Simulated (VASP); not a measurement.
# H22SO10 in VASP: a series of runs

H22SO10 is run at these levels: LDA; tasks: single point.

All numbers are computed with VASP 6.6.1; they aren't measurements. Logs are shortened: lines on timing, memory, paths and dates and some standing lists are left out, and cuts for length are marked.

### 1 The cell of the first run

The cell holds an amorphous packing of atoms, 33 atoms: a = 7.114 Å, b = 7.114 Å, c = 7.114 Å, α = 90.00°, β = 90.00°, γ = 90.00°.

### 2 Single point, LDA

The input, INCAR:

```
SYSTEM = H22SO10
ALGO = Normal ; EDIFF = 1E-6
ENCUT = 520 ; GGA_COMPAT = .FALSE.
ISIF = 2 ; ISMEAR = -1
LASPH = .TRUE. ; LCHARG = .FALSE.
LREAL = Auto ; LWAVE = .FALSE.
NBANDS = 66 ; NELM = 120
PREC = Accurate ; SIGMA = 0.02
```

The input, KPOINTS:

```
k-points
0
G
  1 1 1
  0 0 0
```

The input, POSCAR:

```
H22SO10
1.0
    7.1137870000      0.0000000000      0.0000000000
    0.0000000000      7.1137870000      0.0000000000
    0.0000000000      0.0000000000      7.1137870000
O H S
10 22 1
Direct
    0.7141062840      0.1571877258      0.7475202730
    0.2431897385      0.0715933721      0.3853221920
    0.2431053952      0.6448182944     -0.0474290276
    0.0166999659      0.2838994195      0.9181748062
    0.2156516635      0.5668710632      0.2950749017
    0.5650436258      0.9053546304      0.3892300964
    0.3613546484      0.1859909497      0.0643539088
    0.5755443620      0.4547507537      0.9415660042
    0.4174569747     -0.0539094016      0.7850530245
    0.9035693647      0.0752623040      0.2756197227
    0.8453022279      0.1714839086      0.8073055884
    0.7364010196      0.0812787900      0.6262768340
    0.3031296832      0.1080577757      0.2607050225
    0.1067926268      0.0556665529      0.3561956522
    0.3061379263      0.7739478284     -0.0787766066
    0.1886196480      0.6595221364      0.0892351711
    0.1293825637      0.2202061996      0.9787051538
    0.0578594777      0.4165713705      0.9310652680
    0.1369312857      0.5721425171      0.4105408273
    0.2346851262      0.4343115699      0.2778548191
    0.4323295033      0.9550468688      0.3804162256
    0.6078478313      0.7993210930      0.4607953541
    0.4491700412      0.2905765944      0.0247828618
    0.3754821447      0.0907111782     -0.0405691090
    0.5939452503      0.3880071191      0.8262547079
    0.4525016001      0.5129335472      0.9322320165
    0.3636459737     -0.0323456409      0.6522686159
    0.5522093928      0.0010824052      0.7984636031
    0.8940104617      0.1499482624      0.1644834179
    0.7793317399      0.0300262012      0.3289106070
    1.0608554909      0.7194901956      0.7764500118
    1.0384342404      0.8637734023      0.5413572265
    0.9429014391      0.7239182168      0.6285962737
```

Potentials or basis: VASP PAW LDA potentials, release 64 (O, H, S).

Run with:

```console
$ cat potpaw_LDA.64/O/POTCAR potpaw_LDA.64/H/POTCAR potpaw_LDA.64/S/POTCAR > POTCAR
$ mpirun -np 1 vasp_gam > vasp.out
```

OUTCAR:

```text
SYSTEM = H22SO10
   EDIFF = 1E-6
   ENCUT = 520
   ISIF = 2
   ISMEAR = -1
   LASPH = .TRUE.
   LREAL = Auto
   NELM = 120
   PREC = Accurate

 ion  position               nearest neighbor table
   1  0.714  0.157  0.748-  12 1.03  11 1.03
   2  0.243  0.072  0.385-  14 1.00  13 1.02
   3  0.243  0.645  0.953-  15 1.05  16 1.05
   4  0.017  0.284  0.918-  18 0.99  17 1.02
   5  0.216  0.567  0.295-  20 0.96  19 0.99
   6  0.565  0.905  0.389-  22 0.96  21 1.01
   7  0.361  0.186  0.064-  23 1.01  24 1.01
   8  0.576  0.455  0.942-  25 0.96  26 0.97
   9  0.417  0.946  0.785-  27 1.03  28 1.04
  10  0.904  0.075  0.276-  29 0.95  30 1.01
  11  0.845  0.171  0.807-   1 1.03
  12  0.736  0.081  0.626-   1 1.03
  13  0.303  0.108  0.261-   2 1.02
  14  0.107  0.056  0.356-   2 1.00
  15  0.306  0.774  0.921-   3 1.05
  16  0.189  0.660  0.089-   3 1.05
[... 14 lines left out ...]
  31  0.061  0.719  0.776-  33 1.35
  32  0.038  0.864  0.541-  33 1.36
  33  0.943  0.724  0.629-  31 1.35  32 1.36

  LATTYP: Found a simple cubic cell.
 ALAT       =     7.1137870000

  Lattice vectors:

 A1 = (   7.1137870000,   0.0000000000,   0.0000000000)
 A2 = (   0.0000000000,   7.1137870000,   0.0000000000)
 A3 = (   0.0000000000,   0.0000000000,   7.1137870000)

Analysis of symmetry for initial positions (statically):
=====================================================================
 Subroutine PRICEL returns:
 Original cell was already a primitive cell.

 Routine SETGRP: Setting up the symmetry group for a
 simple cubic supercell.

 Subroutine GETGRP returns: Found  1 space group operations
 (whereof  1 operations were pure point group operations)
 out of a pool of 48 trial point group operations.

The static configuration has the point symmetry C_1 .

Analysis of symmetry for dynamics (positions and initial velocities):
=====================================================================
 Subroutine PRICEL returns:
 Original cell was already a primitive cell.

 Routine SETGRP: Setting up the symmetry group for a
 simple cubic supercell.

 Subroutine GETGRP returns: Found  1 space group operations
 (whereof  1 operations were pure point group operations)
 out of a pool of 48 trial point group operations.

The dynamic configuration has the point symmetry C_1 .

 Subroutine INISYM returns: Found  1 space group operations
 (whereof  1 operations are pure point group operations),
 and found     1 'primitive' translations

[... 137 lines left out ...]
   NFREE  =      0    steps in history (QN), initial steepest desc. (CG)
   ISIF   =      2    stress and relaxation
   ISYM   =      2    0-nonsym 1-usesym 2-fastsym
   POTIM  = 0.5000    time-step for ionic-motion
   TEBEG  =    0.0;   TEEND  =   0.0 temperature during run
   PSTRESS=    0.0 pullay stress
   NELECT =      88.0000    total number of electrons
   NUPDOWN=      -1.0000    fix difference up-down
   EMIN   =  10.00;   EMAX   =-10.00  energy-range for DOS
   EFERMI =   0.00;   METHOD = LEGACY
   ISMEAR =    -1;   SIGMA  =   0.02  broadening in eV -4-tet -1-fermi 0-gaus
   EFERMI_NEDOS =   21; number of points for ismear=-14 and -15
   IALGO  =     38    algorithm
   IMIX   =      4    mixing-type and parameters
     AMIX     =   0.40;   BMIX     =  1.00
     AMIX_MAG =   1.60;   BMIX_MAG =  1.00
  volume/ion in A,a.u.               =      10.91        73.62
  Fermi-wavevector in a.u.,A,eV,Ry     =   1.023611  1.934344 14.255900  1.047779
  Thomas-Fermi vector in A             =   2.157354
   LORBIT       =      0    0 simple, 1 ext, 2 COOP (PROOUT), +10 PAW based schemes
   GGA     = CA    functional components
   LHFCALC =     F    Hartree Fock is set to
   AEXX    =    0.0000 exact exchange contribution
   IVDW    =     0    specifies the selected vdW correction
   LEPSILON=     F    determine dielectric tensor
   LRPA    =     F    only Hartree local field effects (RPA)
 non-spin polarized calculation
  energy-cutoff  :      520.00
  volume of cell :      360.00
 maximum number of plane-waves:      4886
 NGX is ok and might be reduce to    54
   NGX = 27   NGY = 27   NGZ = 27

 number of electron      87.9999995 magnetization

 Free energy of the ion-electron system (eV)
  ---------------------------------------------------
  ext. energy  EPLUGINS =         0.00000000
  ---------------------------------------------------
  free energy    TOTEN  =      -166.74625203 eV

  energy without entropy =     -166.74625203  energy(sigma->0) =     -166.74625203

 E-fermi :  -2.9639     XC(G=0):  -7.1198

 val. band max:       -3.4888683028   @ k =   0.0000   0.0000   0.0000
 cond. band min:       0.7731527904   @ k =   0.0000   0.0000   0.0000
 fundamental gap:      4.2620210933
 Fermi energy:        -2.9638974878

 k-point     1 :       0.0000    0.0000    0.0000
  band No.  band energies     occupation
      1     -22.6400      2.00000
      2     -22.2581      2.00000
      3     -22.0973      2.00000
      4     -21.9849      2.00000
      5     -21.9294      2.00000
      6     -21.7638      2.00000
[... 48 lines left out ...]
     55       5.3375      0.00000
     56       5.5627      0.00000
 [bands above 56 left out]

------------------------ aborting loop because EDIFF is reached ----------------------------------------

  FORCE on cell =-STRESS in cart. coord.  units (eV):
  Direction    XX          YY          ZZ          XY          YZ          ZX
  --------------------------------------------------------------------------------------
  -------------------------------------------------------------------------------------
  Total       -4.2024438     -1.8642003     -3.0883797     -2.5474422     -0.5592073     -0.1987573
  in kB      -18.7029420     -8.2966084    -13.7448088    -11.3373706     -2.4887475     -0.8845678
  external PRESSURE =     -13.5814531 kB  Pullay stress =       0.0000000 kB

 VOLUME and BASIS-vectors are now :
 -----------------------------------------------------------------------------
  energy-cutoff  :      520.00
  volume of cell :      360.00
      direct lattice vectors                 reciprocal lattice vectors
     7.113787000  0.000000000  0.000000000     0.140572103  0.000000000  0.000000000
     0.000000000  7.113787000  0.000000000     0.000000000  0.140572103  0.000000000
     0.000000000  0.000000000  7.113787000     0.000000000  0.000000000  0.140572103

 POSITION                                       TOTAL-FORCE (eV/Angst)
 -----------------------------------------------------------------------------------
      5.08000      1.11820      5.31770         0.943313     -1.380340     -1.198018
      1.73000      0.50930      2.74110         1.115120     -0.151836      0.436293
      1.72940      4.58710      6.77639        -0.294639      1.867672      0.662675
      0.11880      2.01960      6.53170         0.742904     -0.331485      0.893768
      1.53410      4.03260      2.09910        -0.557939      0.642757      0.649372
      4.01960      6.44050      2.76890         1.461133      1.544813     -0.816156
[... 25 lines left out ...]
      0.27341      6.14470      3.85110         0.082685      0.014888      0.016203
      6.70760      5.14980      4.47170        -0.574207      0.045707     -0.937549
 -----------------------------------------------------------------------------------
    total drift:                               -0.003590      0.007999     -0.002939

  FREE ENERGIE OF THE ION-ELECTRON SYSTEM (eV)
  ---------------------------------------------------
  free  energy   TOTEN  =      -166.7462520326 eV

  energy  without entropy=     -166.7462520326  energy(sigma->0) =     -166.74625203
```

Run time: 25 s. Hardware: 1 thread of Intel Xeon 6975P-C (Granite Rapids), shared host; peak memory 0.29 GiB.

What came out:

| Quantity | Value |
| --- | --- |
| Free energy | -166.7463 eV |
| Pressure | -1.4 GPa |
| Largest force | 2.278 eV/Å |
| Band gap on the k mesh | 4.26 eV |

Forces in eV/Å, atoms in the order of the input:
```
O    0.943 -1.380 -1.198
O    1.115 -0.152  0.436
O   -0.295  1.868  0.663
O    0.743 -0.331  0.894
O   -0.558  0.643  0.649
O    1.461  1.545 -0.816
O   -0.631 -0.571 -0.238
O    0.317 -0.193  1.210
O   -0.372  0.140 -0.567
O   -0.285 -1.159  1.714
H   -0.755  0.455 -0.211
H   -0.315  1.052  1.303
H   -0.262  0.420 -0.093
H   -0.530  0.096 -0.296
H   -0.378 -1.401 -0.150
H    1.024 -0.608 -0.953
H   -0.169  0.275 -0.389
H   -0.355 -0.090 -0.359
H   -0.074  0.377 -0.074
H    0.333 -1.040 -0.287
H   -0.168 -0.907  0.750
H   -0.693 -0.686  0.470
H    0.560  0.360  0.216
H   -0.123 -0.053  0.039
H    0.655 -0.853 -1.299
H   -1.136  1.262 -0.037
H    0.904  0.123  1.523
H   -0.689 -0.050 -0.738
H   -0.460  0.827 -1.069
H    0.108  0.159 -0.891
H    0.573 -0.185  0.721
H    0.083  0.015  0.016
S   -0.574  0.046 -0.938
```

Stress tensor (GPa, compression positive):
```
-1.87 -1.13 -0.09
-1.13 -0.83 -0.25
-0.09 -0.25 -1.37
```

Levels at points of the mesh, in eV from the valence-band top:
```tsv
k point	band 41	band 42	band 43	band 44	band 45	band 46	band 47	band 48
(0.00, 0.00, 0.00)	-0.67	-0.59	-0.44	0.00	4.26	6.04	6.90	7.09
```

Caveat: the k points lie up to 0.88 Å⁻¹ apart.

### 3 Single point, LDA

The input, INCAR:

```
ALGO = Normal
EDIFF = 1E-6
ENCUT = 520
GGA = CA
GGA_COMPAT = F
ISIF = 2
ISMEAR = -1
LASPH = T
LCHARG = F
LREAL = Auto
LWAVE = F
NBANDS = 66
NELM = 120
PREC = Accurate
SIGMA = 0.02
```

The input, KPOINTS:

```
k-points
0
Gamma
  1 1 1
```

The input, POSCAR:

```
H22SO10
1.0
    7.1137870000      0.0000000000      0.0000000000
    0.0000000000      7.1137870000      0.0000000000
    0.0000000000      0.0000000000      7.1137870000
O H S
10 22 1
Direct
    0.7370617085      0.1684897228      0.7265328580
    0.2625465171      0.0436054664      0.3700138899
    0.2534655592      0.6546864560     -0.0762744232
    0.0303916887      0.2918839150      0.9138873570
    0.2610845672      0.5980077840      0.2969726251
    0.5902622612      0.9125659793      0.3884991215
    0.3472271520      0.1736346618      0.0488206914
    0.5541914595      0.4380929595      0.9404273701
    0.4047351994     -0.0240518869      0.7477733027
    0.9110337433      0.0762603660      0.3248480732
    0.8506017962      0.1477272232      0.8027932239
    0.7890031006      0.1644131319      0.5888284257
    0.3180724978      0.0953360004      0.2558131133
    0.1062865672      0.0502123552      0.3432489615
    0.2944844989      0.7780244193     -0.1064411965
    0.2426836789      0.6425831980      0.0726617201
    0.1122889960      0.2637976088      1.0189931186
    0.0381934404      0.4279014820      0.8997458035
    0.1543481693      0.6503849497      0.3759319755
    0.2241422185      0.4713382619      0.3054210085
    0.4519814833      0.9523619417      0.3888364945
    0.5685298140      0.7756346936      0.4046649134
    0.4321889312      0.2782203066      0.0080547815
    0.3611578474      0.0786500917     -0.0673762090
    0.6234653919      0.3960759579      0.8259735637
    0.4527124582      0.5252898351      0.8799673086
    0.3472552664      0.0304900892      0.6179549655
    0.5435923229      0.0301246017      0.7329288886
    0.8788567889      0.1277659846      0.1977990064
    0.7878785238      0.0044983073      0.3452029137
    1.0406271652      0.6708241335      0.7598203320
    1.0316586651      0.8843812726      0.6071449707
    0.9485243233      0.7111823843      0.5878865926
```

Potentials or basis: VASP PAW LDA potentials, release 64 (O, H, S).

Run with:

```console
$ cat potpaw_LDA.64/O/POTCAR potpaw_LDA.64/H/POTCAR potpaw_LDA.64/S/POTCAR > POTCAR
$ mpirun -np 1 vasp_gam > vasp.out
```

It took 24 s on 1 thread of Intel Xeon 6975P-C (Granite Rapids), shared host; peak memory 0.29 GiB.

It converged, with:

```yaml
Free_energy: -166.3429 eV
Pressure: -1.9 GPa
Largest_force: 3.044 eV/Å
Band_gap_on_the_k_mesh: 3.93 eV
```

Forces on the atoms (eV/Å):
```
O    0.198 -0.312 -2.782
O   -2.583 -0.348  1.572
O   -1.196 -2.021  1.772
O   -1.389 -0.040 -0.378
O   -0.477  1.902 -0.145
O   -0.245 -1.116  0.155
O   -0.447 -1.679 -0.379
O   -0.600  1.160 -1.850
O    0.652  1.622 -2.311
O   -1.219  0.631 -1.231
H    0.383  0.577  0.430
H   -0.858  0.001  1.989
H    0.444  0.872 -1.711
H    2.134 -0.435  0.663
H    0.799  1.937 -0.677
H    0.405  0.199 -1.160
H    1.532 -0.583  0.289
H   -0.011  0.247 -0.143
H    0.529  0.460 -0.005
H    0.040 -2.449 -0.080
H    0.303  0.292 -0.215
H    0.620  0.507 -0.131
H    0.554  0.692 -0.043
H   -0.336  1.047  0.877
H    0.188 -0.467  0.634
H    0.605 -0.589  1.358
H    0.477 -0.997  1.991
H   -1.196 -0.678  0.382
H    0.628  0.153  0.626
H   -0.191 -0.594  0.518
H   -0.027 -0.156 -0.614
H   -0.294 -0.285 -0.311
S    0.579  0.451  0.909
```

Stress tensor (GPa, compression positive):
```
-2.69 -0.45 -0.15
-0.45  1.09 -0.44
-0.15 -0.44 -4.12
```

Levels at points of the mesh, in eV from the valence-band top:
```csv
k point,band 41,band 42,band 43,band 44,band 45,band 46,band 47,band 48
"(0.00, 0.00, 0.00)",-0.32,-0.26,-0.08,0.00,3.93,5.32,6.40,6.87
```

Caveat: the k points lie up to 0.88 Å⁻¹ apart.

### 4 Single point, LDA

The input, INCAR:

```
  PREC = Accurate
  ENCUT = 520
  EDIFF = 1E-6
  ISMEAR = -1
  SIGMA = 0.02
  LREAL = Auto
  LASPH = T
  NELM = 120
  ALGO = Normal
  ISIF = 2
  LWAVE = F
  LCHARG = T
  GGA = CA
  LELF = T
  LVHAR = T
  NBANDS = 66
  GGA_COMPAT = F
```

The input, KPOINTS:

```
Automatic mesh
0
Gamma
  1 1 1
```

The input, POSCAR:

```
H22SO10
1.0
    7.1137870000      0.0000000000      0.0000000000
    0.0000000000      7.1137870000      0.0000000000
    0.0000000000      0.0000000000      7.1137870000
O H S
10 22 1
Direct
    0.7144998859      0.1853583752      0.7416865307
    0.2414888160      0.0124406311      0.3610453897
    0.2608737090      0.7009909068     -0.1003544244
    0.0234333696      0.3131805886      0.8941369765
    0.2640928102      0.6012549996      0.2599318759
    0.5972065231      0.8660928420      0.4191860116
    0.3216008576      0.1789342301      0.0368861199
    0.5459679915      0.4358156914      0.9790706413
    0.3848301896     -0.0025302979      0.7320151700
    0.8802203383      0.0589278256      0.3243701280
    0.8349420639      0.2163966956      0.7989134339
    0.7376521113      0.1867781535      0.5974173812
    0.2868233193      0.1103912726      0.2668339662
    0.1002841384      0.0282971644      0.3642644909
    0.3012600743      0.8291645505     -0.1507495234
    0.2898596767      0.6942153314      0.0312210641
    0.1568081811      0.2490234807      0.9170642866
    0.0423965463      0.4351831170      0.9644511425
    0.1720743115      0.6699244720      0.3445000532
    0.3143473371      0.4759911985      0.2868654909
    0.4738263881      0.8989726569      0.3679896516
    0.6159447844      0.7297941307      0.4295602328
    0.4174850892      0.2912232261      0.0219292481
    0.3828200085      0.0786219773     -0.0407377955
    0.6106592733      0.3512193997      0.8777884410
    0.4665728676      0.5288463093      0.9204661315
    0.3190846170      0.0380950400      0.6149467225
    0.5220004479      0.0312351213      0.7201368273
    0.8939120612      0.1407548469      0.2105770105
    0.7723453064     -0.0404004224      0.3121262978
    1.0243348585      0.5308564904      0.6400950717
    0.9476949479      0.7768436137      0.6971251740
    0.9430841829      0.6703040167      0.5340334199
```

Run with:

```console
$ cat potpaw_LDA.64/O/POTCAR potpaw_LDA.64/H/POTCAR potpaw_LDA.64/S/POTCAR > POTCAR
$ mpirun -np 1 vasp_gam > vasp.out
```

Wall time 28 s (1 thread of Intel Xeon 6975P-C (Granite Rapids), shared host); peak memory 0.3 GiB.

It converged, with:

```
Free energy            : -166.5911 eV
Pressure               : -1.7 GPa
Largest force          : 2.951 eV/Å
Band gap on the k mesh : 3.96 eV
```

Forces on the atoms (eV/Å):
```
O   -1.224 -0.288 -2.670
O    0.733  0.921  0.353
O    0.112  0.246 -1.590
O    1.062  0.612  0.585
O    0.233  0.589 -0.818
O    1.055  0.031 -0.191
O    0.462 -0.029  0.502
O    1.611 -1.836 -0.188
O    0.620  0.266 -0.012
O   -0.344  0.419 -0.733
H    1.676  0.485  0.707
H   -0.136 -0.057  1.921
H   -0.438 -0.843 -0.075
H   -0.065 -0.345 -0.158
H    0.010 -0.849 -0.169
H   -0.172 -0.063  1.832
H   -1.068  0.221  0.344
H   -0.326 -0.850 -0.768
H    0.729 -1.088  0.118
H   -0.639  0.474  0.575
H   -0.983 -0.328 -0.015
H   -0.338  0.170 -0.057
H   -0.175  0.066  0.135
H   -0.739  0.316 -0.104
H   -0.505  1.058  0.455
H   -0.909  1.184 -0.900
H    0.075 -0.305 -0.303
H   -0.498 -0.170 -0.068
H   -0.324 -0.769  0.607
H    0.467  0.991  0.437
H   -0.097 -0.079 -0.198
H   -0.026 -0.137 -0.711
S    0.161 -0.015  1.158
```

Stress tensor (GPa, compression positive):
```
-0.87  0.30  0.53
 0.30 -1.90 -0.90
 0.53 -0.90 -2.32
```

Levels at points of the mesh, in eV from the valence-band top:
| k point | band 41 | band 42 | band 43 | band 44 | band 45 | band 46 | band 47 | band 48 |
| --- | --- | --- | --- | --- | --- | --- | --- | --- |
| (0.00, 0.00, 0.00) | -0.55 | -0.31 | -0.19 | 0.00 | 3.96 | 5.69 | 6.32 | 6.92 |

Caveat: the k points lie up to 0.88 Å⁻¹ apart.
